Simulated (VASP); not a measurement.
# Ca3TlN (Pm-3m) in VASP: a series of runs

Ca3TlN is run at these levels: LDA; tasks: single point.

Everything below comes from runs of VASP 6.6.1. Logs are shortened: lines on timing, memory, paths and dates and some standing lists are left out, and cuts for length are marked.

## (1) The cell of the first run

The structure is cubic, space group Pm-3m (No. 221). The conventional cell has a = 4.870 Å, b = 4.870 Å, c = 4.870 Å, α = 90.00°, β = 90.00°, γ = 90.00°. Ca (site symmetry 4/mmm) has 2 N at 2.43 Å within 3.2 Å. Within 4.5 Å of Tl (site symmetry m-3m) lie 12 Ca at 3.44 Å and 8 N at 4.22 Å. Within 3.2 Å of N (site symmetry m-3m) lie 6 Ca at 2.43 Å.

## (2) Single point, LDA

The input, INCAR:

```
PREC = Accurate
ENCUT = 600
EDIFF = 1E-6
ISMEAR = -1
SIGMA = 0.1
LREAL = False
LASPH = True
NELM = 120
ALGO = Normal
ISIF = 2
LWAVE = False
LCHARG = False
GGA = CA
NBANDS = 32
GGA_COMPAT = False
```

The input, KPOINTS:

```
regular mesh
0
Gamma
  5 5 5
```

The input, POSCAR:

```
Ca3TlN
1.0
    4.8698407256      0.0000000000      0.0000000000
    0.0000000000      4.8698407256      0.0000000000
    0.0000000000      0.0000000000      4.8698407256
Ca Tl N
3 1 1
Direct
    0.5000000000      0.5000000000      0.0000000000
    0.5000000000      0.0000000000      0.5000000000
    0.0000000000      0.5000000000      0.5000000000
    0.0000000000      0.0000000000      0.0000000000
    0.5000000000      0.5000000000      0.5000000000
```

Potentials or basis: VASP PAW LDA potentials, release 64 (Ca_sv, Tl_d, N).

The run is started by

```
$ cat potpaw_LDA.64/Ca_sv/POTCAR potpaw_LDA.64/Tl_d/POTCAR potpaw_LDA.64/N/POTCAR > POTCAR
$ mpirun -np 1 vasp_std > vasp.out
```

OUTCAR:

```text
PREC = Accurate
   ENCUT = 600
   EDIFF = 1E-6
   ISMEAR = -1
   LREAL = False
   LASPH = True
   NELM = 120
   ISIF = 2
   GGA = CA

 ion  position               nearest neighbor table
   1  0.500  0.500  0.000-   5 2.43   5 2.43   4 3.44   4 3.44   4 3.44   4 3.44
   2  0.500  0.000  0.500-   5 2.43   5 2.43   4 3.44   4 3.44   4 3.44   4 3.44
   3  0.000  0.500  0.500-   5 2.43   5 2.43   4 3.44   4 3.44   4 3.44   4 3.44
   4  0.000  0.000  0.000-   1 3.44   2 3.44   3 3.44   2 3.44   3 3.44   1 3.44   3 3.44   3 3.44
                             1 3.44   2 3.44   2 3.44   1 3.44
   5  0.500  0.500  0.500-   1 2.43   2 2.43   3 2.43   1 2.43   2 2.43   3 2.43

  LATTYP: Found a simple cubic cell.
 ALAT       =     4.8698407256

  Lattice vectors:

 A1 = (   4.8698407256,   0.0000000000,   0.0000000000)
 A2 = (   0.0000000000,   4.8698407256,   0.0000000000)
 A3 = (   0.0000000000,   0.0000000000,   4.8698407256)

Analysis of symmetry for initial positions (statically):
=====================================================================
 Subroutine PRICEL returns:
 Original cell was already a primitive cell.

 Routine SETGRP: Setting up the symmetry group for a
 simple cubic supercell.

 Subroutine GETGRP returns: Found 48 space group operations
 (whereof 48 operations were pure point group operations)
 out of a pool of 48 trial point group operations.

The static configuration has the point symmetry O_h .

Analysis of symmetry for dynamics (positions and initial velocities):
=====================================================================
 Subroutine PRICEL returns:
 Original cell was already a primitive cell.

 Routine SETGRP: Setting up the symmetry group for a
 simple cubic supercell.

 Subroutine GETGRP returns: Found 48 space group operations
 (whereof 48 operations were pure point group operations)
 out of a pool of 48 trial point group operations.

The dynamic configuration has the point symmetry O_h .

 Subroutine INISYM returns: Found 48 space group operations
 (whereof 48 operations are pure point group operations),
 and found     1 'primitive' translations

----------------------------------------------------------------------------------------

                                     Primitive cell

  volume of cell :     115.4900

[... 78 lines left out ...]
   NELM   =    120;   NELMIN=  2; NELMDL= -5     # of ELM steps
   EDIFF  = 0.1E-05   stopping-criterion for ELM
   LREAL  =      F    real-space projection
   EDIFFG = 0.1E-04   stopping-criterion for IOM
   NSW    =      0    number of steps for IOM
   IBRION =     -1    ionic relax: 0-MD 1-quasi-New 2-CG
   NFREE  =      0    steps in history (QN), initial steepest desc. (CG)
   ISIF   =      2    stress and relaxation
   ISYM   =      2    0-nonsym 1-usesym 2-fastsym
   POTIM  = 0.5000    time-step for ionic-motion
   TEBEG  =    0.0;   TEEND  =   0.0 temperature during run
   PSTRESS=    0.0 pullay stress
   NELECT =      48.0000    total number of electrons
   NUPDOWN=      -1.0000    fix difference up-down
   EMIN   =  10.00;   EMAX   =-10.00  energy-range for DOS
   EFERMI =   0.00;   METHOD = LEGACY
   ISMEAR =    -1;   SIGMA  =   0.10  broadening in eV -4-tet -1-fermi 0-gaus
   EFERMI_NEDOS =   21; number of points for ismear=-14 and -15
   IALGO  =     38    algorithm
   IMIX   =      4    mixing-type and parameters
     AMIX     =   0.40;   BMIX     =  1.00
     AMIX_MAG =   1.60;   BMIX_MAG =  1.00
  volume/ion in A,a.u.               =      23.10       155.87
  Fermi-wavevector in a.u.,A,eV,Ry     =   1.221726  2.308727 20.308252  1.492614
  Thomas-Fermi vector in A             =   2.356898
   LORBIT       =      0    0 simple, 1 ext, 2 COOP (PROOUT), +10 PAW based schemes
   GGA     = CA    functional components
   LHFCALC =     F    Hartree Fock is set to
   AEXX    =    0.0000 exact exchange contribution
   IVDW    =     0    specifies the selected vdW correction
   LEPSILON=     F    determine dielectric tensor
   LRPA    =     F    only Hartree local field effects (RPA)
 non-spin polarized calculation
  energy-cutoff  :      600.00
  volume of cell :      115.49
 maximum number of plane-waves:      3887
 NGX is ok and might be reduce to    40

 number of electron      48.0000001 magnetization

 Free energy of the ion-electron system (eV)
  ---------------------------------------------------
  ext. energy  EPLUGINS =         0.00000000
  ---------------------------------------------------
  free energy    TOTEN  =       -22.59837090 eV

  energy without entropy =      -22.45812899  energy(sigma->0) =      -22.52824994

 E-fermi :   3.8458     XC(G=0):  -9.9464

 val. band max:        3.8227546908   @ k =   0.4000   0.2000   0.2000
 cond. band min:       3.8812480765   @ k =   0.2000   0.2000   0.2000
 fundamental gap:      0.0584933857
 Fermi energy:         3.8458107417

 k-point     1 :       0.0000    0.0000    0.0000
  band No.  band energies     occupation
      1     -35.8955      2.00000
      2     -35.8133      2.00000
      3     -35.8133      2.00000
      4     -17.4166      2.00000
      5     -17.4166      2.00000
      6     -17.4166      2.00000
[... 339 lines left out ...]
     31       7.5230      0.00000
     32       8.3755      0.00000

------------------------ aborting loop because EDIFF is reached ----------------------------------------

  FORCE on cell =-STRESS in cart. coord.  units (eV):
  Direction    XX          YY          ZZ          XY          YZ          ZX
  --------------------------------------------------------------------------------------
  -------------------------------------------------------------------------------------
  Total       -1.3127578     -1.3127578     -1.3127578      0.0000000     -0.0000000      0.0000000
  in kB      -18.2117187    -18.2117187    -18.2117187      0.0000000     -0.0000000      0.0000000
  external PRESSURE =     -18.2117187 kB  Pullay stress =       0.0000000 kB

 VOLUME and BASIS-vectors are now :
 -----------------------------------------------------------------------------
  energy-cutoff  :      600.00
  volume of cell :      115.49
      direct lattice vectors                 reciprocal lattice vectors
     4.869840726  0.000000000  0.000000000     0.205345525  0.000000000  0.000000000
     0.000000000  4.869840726  0.000000000     0.000000000  0.205345525  0.000000000
     0.000000000  0.000000000  4.869840726     0.000000000  0.000000000  0.205345525

 POSITION                                       TOTAL-FORCE (eV/Angst)
 -----------------------------------------------------------------------------------
      2.43492      2.43492      0.00000         0.000000      0.000000      0.000000
      2.43492      0.00000      2.43492         0.000000      0.000000      0.000000
      0.00000      2.43492      2.43492         0.000000      0.000000      0.000000
      0.00000      0.00000      0.00000         0.000000      0.000000      0.000000
      2.43492      2.43492      2.43492         0.000000      0.000000      0.000000
 -----------------------------------------------------------------------------------
    total drift:                               -0.000000      0.000000     -0.000000

  FREE ENERGIE OF THE ION-ELECTRON SYSTEM (eV)
  ---------------------------------------------------
  free  energy   TOTEN  =       -22.5983709013 eV

  energy  without entropy=      -22.4581289862  energy(sigma->0) =      -22.52824994
```

Run time: 93 s. Hardware: 1 thread of Intel Xeon 8481C, shared host; peak memory 0.22 GiB.

Results:

```yaml
Free_energy: -22.5984 eV
Pressure: -1.8 GPa
Band_gap_on_the_k_mesh: zero (bands 24 and 25 overlap by 1.43 eV)
```

Levels at points of the mesh, in eV from the Fermi level:
```
           k point  band 21  band 22  band 23  band 24  band 25  band 26
(0.00, 0.00, 0.00)    -0.95    -0.95     1.00     1.00     1.78     1.78
```

Caveat: spin-orbit coupling is left out, which moves the levels of the heavy elements.

## (3) Single point, LDA

This run uses another cell than the first one, of 23.83 Å³/atom.

The input, INCAR:

```
ALGO     = Normal         # electronic algorithm
EDIFF    = 1E-6           # SCF threshold, eV
ENCUT    = 600            # plane-wave cutoff, eV
GGA      = CA             # functional
GGA_COMPAT= False        
ISIF     = 2              # what is computed and relaxed
ISMEAR   = -1             # smearing method
LASPH    = True           # aspherical terms in the spheres
LCHARG   = False          # write CHGCAR
LREAL    = False          # projectors in reciprocal space
LWAVE    = False          # write WAVECAR
NBANDS   = 32             # bands
NELM     = 120            # most SCF steps
PREC     = Accurate       # precision mode
SIGMA    = 0.1            # smearing width, eV
```

The input, KPOINTS:

```
k-points
0
Gamma
  5 5 5
```

POSCAR, as its differences from that of step 2:

```diff
@@ -2,5 +2,5 @@
 1.0
-    4.8698407256      0.0000000000      0.0000000000
-    0.0000000000      4.8698407256      0.0000000000
-    0.0000000000      0.0000000000      4.8698407256
+    4.9205718841      0.0000000000      0.0000000000
+    0.0000000000      4.9205718841      0.0000000000
+    0.0000000000      0.0000000000      4.9205718841
 Ca Tl N
```

Potentials or basis: VASP PAW LDA potentials, release 64 (Ca_sv, Tl_d, N).

The run is started by

```
$ cat potpaw_LDA.64/Ca_sv/POTCAR potpaw_LDA.64/Tl_d/POTCAR potpaw_LDA.64/N/POTCAR > POTCAR
$ mpirun -np 1 vasp_std > vasp.out
```

Run time: 33 s. Hardware: 1 thread of Intel Xeon 8481C, shared host; peak memory 0.22 GiB.

Results (log left out):

- Free energy: -22.5408 eV
- Pressure: -3.3 GPa
- Band gap on the k mesh: zero (bands 24 and 25 overlap by 1.43 eV)

Levels at points of the mesh, in eV from the Fermi level:
| k point | band 19 | band 20 | band 21 | band 22 | band 23 | band 24 | band 25 | band 26 | band 27 | band 28 |
| --- | --- | --- | --- | --- | --- | --- | --- | --- | --- | --- |
| (0.00, 0.00, 0.00) | -6.81 | -0.98 | -0.98 | -0.98 | 0.98 | 0.98 | 1.72 | 1.72 | 1.72 | 1.85 |

Caveat: the cell stands under tension; spin-orbit coupling is left out, which moves the levels of the heavy elements.

The gap in the log of VASP goes by the Fermi energy; the results here count the filled bands.